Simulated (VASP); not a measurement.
# Mn3Sb (Pm-3m) in VASP: further runs

Runs on Mn3Sb. Level: r2SCAN. Tasks: single point.

Everything below comes from runs of VASP 6.6.1. Logs are shortened: lines on timing, memory, paths and dates and some standing lists are left out, and cuts for length are marked.

**1. The cell of the first run**

It takes space group Pm-3m (No. 221, cubic). Conventional cell: a = 4.035 Å, b = 4.035 Å, c = 4.035 Å, α = 90.00°, β = 90.00°, γ = 90.00°. Mn (site symmetry 4/mmm) has 8 Mn at 2.85 Å and 4 Sb at 2.85 Å within 3.8 Å. Sb (site symmetry m-3m) has 12 Mn at 2.85 Å within 3.8 Å.

**2. Single point, r2SCAN**

POSCAR

```
Mn3Sb
1.0
    4.0347720000      0.0000000000      0.0000000000
    0.0000000000      4.0347720000      0.0000000000
    0.0000000000      0.0000000000      4.0347720000
Mn Sb
3 1
Direct
    0.0000000000      0.5000000000      0.5000000000
    0.5000000000      0.0000000000      0.5000000000
    0.5000000000      0.5000000000      0.0000000000
    0.0000000000      0.0000000000      0.0000000000
```

INCAR.step1

```
PREC     = Accurate       # precision mode
ENCUT    = 520            # plane-wave cutoff, eV
ISMEAR   = -5             # smearing method
SIGMA    = 0.1            # smearing width, eV
LREAL    = False          # projectors in reciprocal space
LASPH    = True           # aspherical terms in the spheres
NELM     = 100            # most SCF steps
NBANDS   = 30             # bands
GGA      = PE             # functional
ALGO     = Normal         # electronic algorithm
EDIFF    = 1E-4           # SCF threshold, eV
LWAVE    = True           # write WAVECAR
LCHARG   = False          # write CHGCAR
```

INCAR.step2

```
PREC     = Accurate       # precision mode
ENCUT    = 520            # plane-wave cutoff, eV
EDIFF    = 1E-7           # SCF threshold, eV
ISMEAR   = -5             # smearing method
SIGMA    = 0.1            # smearing width, eV
LREAL    = False          # projectors in reciprocal space
LASPH    = True           # aspherical terms in the spheres
NELM     = 100            # most SCF steps
ALGO     = Normal         # electronic algorithm
ISIF     = 2              # what is computed and relaxed
LWAVE    = False          # write WAVECAR
LCHARG   = False          # write CHGCAR
METAGGA  = R2SCAN         # meta-GGA
LMIXTAU  = True         
NBANDS   = 30             # bands
ISTART   = 1
```

KPOINTS

```
Automatic mesh
0
Gamma
  5 5 5
```

Potentials or basis: VASP PAW PBE potentials, release 64 (Mn_pv, Sb).

The run is started by

```bash
> cat potpaw_PBE.64/Mn_pv/POTCAR potpaw_PBE.64/Sb/POTCAR > POTCAR
> cp INCAR.step1 INCAR
> mpirun -np 1 vasp_std > vasp.out
> cp INCAR.step2 INCAR
> mpirun -np 1 vasp_std > vasp.out
```

OUTCAR:

```text
PREC = Accurate
   ENCUT = 520
   EDIFF = 1E-7
   ISMEAR = -5
   LREAL = False
   LASPH = True
   NELM = 100
   ISIF = 2
   METAGGA = R2SCAN
   ISTART = 1

 ion  position               nearest neighbor table
   1  0.000  0.500  0.500-   2 2.85   3 2.85   4 2.85   3 2.85   4 2.85   2 2.85   4 2.85   4 2.85
                             2 2.85   3 2.85   3 2.85   2 2.85
   2  0.500  0.000  0.500-   1 2.85   3 2.85   4 2.85   3 2.85   4 2.85   1 2.85   3 2.85   3 2.85
                             1 2.85   4 2.85   4 2.85   1 2.85
   3  0.500  0.500  0.000-   1 2.85   2 2.85   4 2.85   1 2.85   2 2.85   2 2.85   4 2.85   2 2.85
                             1 2.85   4 2.85   1 2.85   4 2.85
   4  0.000  0.000  0.000-   1 2.85   2 2.85   3 2.85   1 2.85   2 2.85   1 2.85   3 2.85   1 2.85
                             2 2.85   3 2.85   2 2.85   3 2.85

  LATTYP: Found a simple cubic cell.
 ALAT       =     4.0347720000

  Lattice vectors:

 A1 = (   4.0347720000,   0.0000000000,   0.0000000000)
 A2 = (   0.0000000000,   4.0347720000,   0.0000000000)
 A3 = (   0.0000000000,   0.0000000000,   4.0347720000)

Analysis of symmetry for initial positions (statically):
=====================================================================
 Subroutine PRICEL returns:
 Original cell was already a primitive cell.

 Routine SETGRP: Setting up the symmetry group for a
 simple cubic supercell.

 Subroutine GETGRP returns: Found 48 space group operations
 (whereof 48 operations were pure point group operations)
 out of a pool of 48 trial point group operations.

The static configuration has the point symmetry O_h .

Analysis of symmetry for dynamics (positions and initial velocities):
=====================================================================
 Subroutine PRICEL returns:
 Original cell was already a primitive cell.

 Routine SETGRP: Setting up the symmetry group for a
 simple cubic supercell.

 Subroutine GETGRP returns: Found 48 space group operations
 (whereof 48 operations were pure point group operations)
 out of a pool of 48 trial point group operations.

The dynamic configuration has the point symmetry O_h .

 Subroutine INISYM returns: Found 48 space group operations
 (whereof 48 operations are pure point group operations),
 and found     1 'primitive' translations

----------------------------------------------------------------------------------------

                                     Primitive cell

  volume of cell :      65.6836

  direct lattice vectors                    reciprocal lattice vectors
     4.034772000  0.000000000  0.000000000     0.247845479  0.000000000  0.000000000
     0.000000000  4.034772000  0.000000000     0.000000000  0.247845479  0.000000000
     0.000000000  0.000000000  4.034772000     0.000000000  0.000000000  0.247845479

  length of vectors
     4.034772000  4.034772000  4.034772000     0.247845479  0.247845479  0.247845479

  position of ions in fractional coordinates (direct lattice)
     0.000000000  0.500000000  0.500000000
     0.500000000  0.000000000  0.500000000
     0.500000000  0.500000000  0.000000000
     0.000000000  0.000000000  0.000000000

  ion indices of the primitive-cell ions
   primitive index   ion index
                 1           1
                 2           2
                 3           3
                 4           4

----------------------------------------------------------------------------------------

 KPOINTS: Automatic mesh

Automatic generation of k-mesh.
 Grid dimensions read from file:
 generate k-points for:    5    5    5

 Generating k-lattice:

  Cartesian coordinates                     Fractional coordinates (reciprocal lattice)
     0.049569096  0.000000000  0.000000000     0.200000000  0.000000000  0.000000000
     0.000000000  0.049569096  0.000000000     0.000000000  0.200000000  0.000000000
     0.000000000  0.000000000  0.049569096     0.000000000  0.000000000  0.200000000

  Length of vectors
     0.049569096  0.049569096  0.049569096

  Shift w.r.t. Gamma in fractional coordinates (k-lattice)
     0.000000000  0.000000000  0.000000000

 TETIRR: Found     57 inequivalent tetrahedra from      750

 Subroutine IBZKPT returns following result:
 ===========================================

 Found     10 irreducible k-points:

 Following reciprocal coordinates:
            Coordinates               Weight
  0.000000  0.000000  0.000000      1.000000
  0.200000  0.000000  0.000000      6.000000
  0.400000  0.000000  0.000000      6.000000
  0.200000  0.200000  0.000000     12.000000
  0.400000  0.200000  0.000000     24.000000
  0.400000  0.400000  0.000000     12.000000
  0.200000  0.200000  0.200000      8.000000
  0.400000  0.200000  0.200000     24.000000
  0.400000  0.400000  0.200000     24.000000
  0.400000  0.400000  0.400000      8.000000
   k-points           NKPTS =     10   k-points in BZ     NKDIM =     10   number of bands    NBANDS=     30
   number of dos      NEDOS =    301   number of ions     NIONS =      4
   total plane-waves  NPLWV =  27000
   dimension x,y,z NGX =    30 NGY =   30 NGZ =   30
   dimension x,y,z NGXF=    60 NGYF=   60 NGZF=   60
   ions per type =               3   1
   NGX,Y,Z   is equivalent  to a cutoff of  12.36, 12.36, 12.36 a.u.
   NGXF,Y,Z  is equivalent  to a cutoff of  24.72, 24.72, 24.72 a.u.
 SYSTEM =  unknown system
   PREC   = accura    normal or accurate (medium, high low for compatibility)
   ISTART =      1    job   : 0-new  1-cont  2-samecut
   ICHARG =      0    charge: 1-file 2-atom 10-const
   ISPIN  =      1    spin polarized calculation?
   LNONCOLLINEAR =      F non collinear calculations
   LSORBIT =      F    spin-orbit coupling
   LASPH  =      T    aspherical Exc in radial PAW
   ENCUT  =  520.0 eV  38.22 Ry    6.18 a.u.   7.50  7.50  7.50*2*pi/ulx,y,z
   NELM   =    100;   NELMIN=  2; NELMDL=  0     # of ELM steps
   EDIFF  = 0.1E-06   stopping-criterion for ELM
   LREAL  =      F    real-space projection
   EDIFFG = 0.1E-05   stopping-criterion for IOM
   NSW    =      0    number of steps for IOM
   IBRION =     -1    ionic relax: 0-MD 1-quasi-New 2-CG
   NFREE  =      0    steps in history (QN), initial steepest desc. (CG)
   ISIF   =      2    stress and relaxation
   ISYM   =      2    0-nonsym 1-usesym 2-fastsym
   POTIM  = 0.5000    time-step for ionic-motion
   TEBEG  =    0.0;   TEEND  =   0.0 temperature during run
   PSTRESS=    0.0 pullay stress
   NELECT =      44.0000    total number of electrons
   NUPDOWN=      -1.0000    fix difference up-down
   EMIN   =  10.00;   EMAX   =-10.00  energy-range for DOS
   EFERMI =   0.00;   METHOD = LEGACY
   ISMEAR =    -5;   SIGMA  =   0.10  broadening in eV -4-tet -1-fermi 0-gaus
   EFERMI_NEDOS =   21; number of points for ismear=-14 and -15
   IALGO  =     38    algorithm
   IMIX   =      4    mixing-type and parameters
     AMIX     =   0.40;   BMIX     =  1.00
     AMIX_MAG =   1.60;   BMIX_MAG =  1.00
  volume/ion in A,a.u.               =      16.42       110.81
  Fermi-wavevector in a.u.,A,eV,Ry     =   1.432430  2.706900 27.917190  2.051856
  Thomas-Fermi vector in A             =   2.552058
   LORBIT       =      0    0 simple, 1 ext, 2 COOP (PROOUT), +10 PAW based schemes
   METAGGA = R2SCAN    functional components
   LHFCALC =     F    Hartree Fock is set to
   AEXX    =    0.0000 exact exchange contribution
   IVDW    =     0    specifies the selected vdW correction
   LEPSILON=     F    determine dielectric tensor
   LRPA    =     F    only Hartree local field effects (RPA)
 non-spin polarized calculation
 Fermi weights with tetrahedron method with Bloechl corrections
  energy-cutoff  :      520.00
  volume of cell :       65.68
 maximum number of plane-waves:      1791
 NGX is ok and might be reduce to    30
   NGX = 15   NGY = 15   NGZ = 15

 number of electron      44.0000103 magnetization

 Free energy of the ion-electron system (eV)
  ---------------------------------------------------
  ext. energy  EPLUGINS =         0.00000000
  ---------------------------------------------------
  free energy    TOTEN  =       -64.94928288 eV

  energy without entropy =      -64.94928288  energy(sigma->0) =      -64.94928288

 E-fermi :   8.3382     XC(G=0): -12.8278

 val. band max:        8.3459116328   @ k =   0.4000   0.2000   0.0000
 cond. band min:       8.3351407643   @ k =   0.4000   0.2000   0.2000
 fundamental gap:     -0.0107708685
 Fermi energy:         8.3381750968

 k-point     1 :       0.0000    0.0000    0.0000
  band No.  band energies     occupation
      1     -41.3658      2.00000
      2     -41.3658      2.00000
      3     -41.3658      2.00000
      4     -41.2958      2.00000
      5     -41.2958      2.00000
      6     -41.2958      2.00000
[... 22 lines left out ...]
     29      10.6793      0.00000
     30      14.3124      0.00000

 k-point     2 :       0.2000    0.0000    0.0000
  band No.  band energies     occupation
      1     -41.3589      2.00000
      2     -41.3589      2.00000
      3     -41.3547      2.00000
      4     -41.2978      2.00000
      5     -41.2978      2.00000
      6     -41.2962      2.00000
[... 22 lines left out ...]
     29      11.3324      0.00000
     30      14.2488      0.00000

 k-point     3 :       0.4000    0.0000    0.0000
  band No.  band energies     occupation
      1     -41.3443      2.00000
      2     -41.3443      2.00000
      3     -41.3271      2.00000
      4     -41.3040      2.00000
      5     -41.3040      2.00000
      6     -41.2968      2.00000
[... 22 lines left out ...]
     29      11.1370      0.00000
     30      13.6140      0.00000

 k-point     4 :       0.2000    0.2000    0.0000
  band No.  band energies     occupation
      1     -41.3619      2.00000
      2     -41.3517      2.00000
      3     -41.3384      2.00000
      4     -41.3094      2.00000
      5     -41.2991      2.00000
      6     -41.2862      2.00000
[... 154 lines left out ...]
     29      10.9884      0.00000
     30      12.7377      0.00000

 k-point     9 :       0.4000    0.4000    0.2000
  band No.  band energies     occupation
      1     -41.3663      2.00000
      2     -41.3556      2.00000
      3     -41.3379      2.00000
      4     -41.3326      2.00000
      5     -41.2835      2.00000
      6     -41.2768      2.00000
[... 22 lines left out ...]
     29      10.2526      0.00000
     30      13.2344      0.00000

 k-point    10 :       0.4000    0.4000    0.4000
  band No.  band energies     occupation
      1     -41.3839      2.00000
      2     -41.3569      2.00000
      3     -41.3569      2.00000
      4     -41.3569      2.00000
      5     -41.2583      2.00000
      6     -41.2583      2.00000
[... 22 lines left out ...]
     29       9.5132      0.00000
     30      12.4340      0.00000

------------------------ aborting loop because EDIFF is reached ----------------------------------------

  FORCE on cell =-STRESS in cart. coord.  units (eV):
  Direction    XX          YY          ZZ          XY          YZ          ZX
  --------------------------------------------------------------------------------------
  -------------------------------------------------------------------------------------
  Total      -12.6987008    -12.6987008    -12.6987008     -0.0000000      0.0000000      0.0000000
  in kB     -309.7511145   -309.7511145   -309.7511145     -0.0000000      0.0000000      0.0000000
  external PRESSURE =    -309.7511145 kB  Pullay stress =       0.0000000 kB

 VOLUME and BASIS-vectors are now :
 -----------------------------------------------------------------------------
  energy-cutoff  :      520.00
  volume of cell :       65.68
      direct lattice vectors                 reciprocal lattice vectors
     4.034772000  0.000000000  0.000000000     0.247845479  0.000000000  0.000000000
     0.000000000  4.034772000  0.000000000     0.000000000  0.247845479  0.000000000
     0.000000000  0.000000000  4.034772000     0.000000000  0.000000000  0.247845479

 POSITION                                       TOTAL-FORCE (eV/Angst)
 -----------------------------------------------------------------------------------
      0.00000      2.01739      2.01739         0.000000      0.000000      0.000000
      2.01739      0.00000      2.01739         0.000000      0.000000      0.000000
      2.01739      2.01739      0.00000         0.000000      0.000000      0.000000
      0.00000      0.00000      0.00000         0.000000      0.000000      0.000000
 -----------------------------------------------------------------------------------
    total drift:                                0.000000      0.000000     -0.000000

  FREE ENERGIE OF THE ION-ELECTRON SYSTEM (eV)
  ---------------------------------------------------
  free  energy   TOTEN  =       -64.9492828754 eV

  energy  without entropy=      -64.9492828754  energy(sigma->0) =      -64.94928288
```

Wall time 92 s (1 thread of Intel Xeon 6975P-C (Granite Rapids), shared host); peak memory 0.18 GiB.

Results:

```
Free energy            : -64.9493 eV
Pressure               : -31.0 GPa
Band gap on the k mesh : zero (bands 22 and 23 overlap by 0.21 eV)
```

Levels at points of the mesh, in eV from the Fermi level:
| k point | band 19 | band 20 | band 21 | band 22 | band 23 | band 24 | band 25 | band 26 |
| --- | --- | --- | --- | --- | --- | --- | --- | --- |
| (0.00, 0.00, 0.00) | -1.89 | -0.20 | -0.20 | -0.20 | 0.54 | 0.54 | 0.72 | 1.01 |

Caveat: the cell stands under tension; the PAW data sets were made with another functional, which shifts forces and pressure a little; spin-orbit coupling is left out, which moves the levels of the heavy elements; the run has no spin polarisation; tetrahedron occupations give inexact forces and stress in metals.

(Part 1 of 2 ends here.)
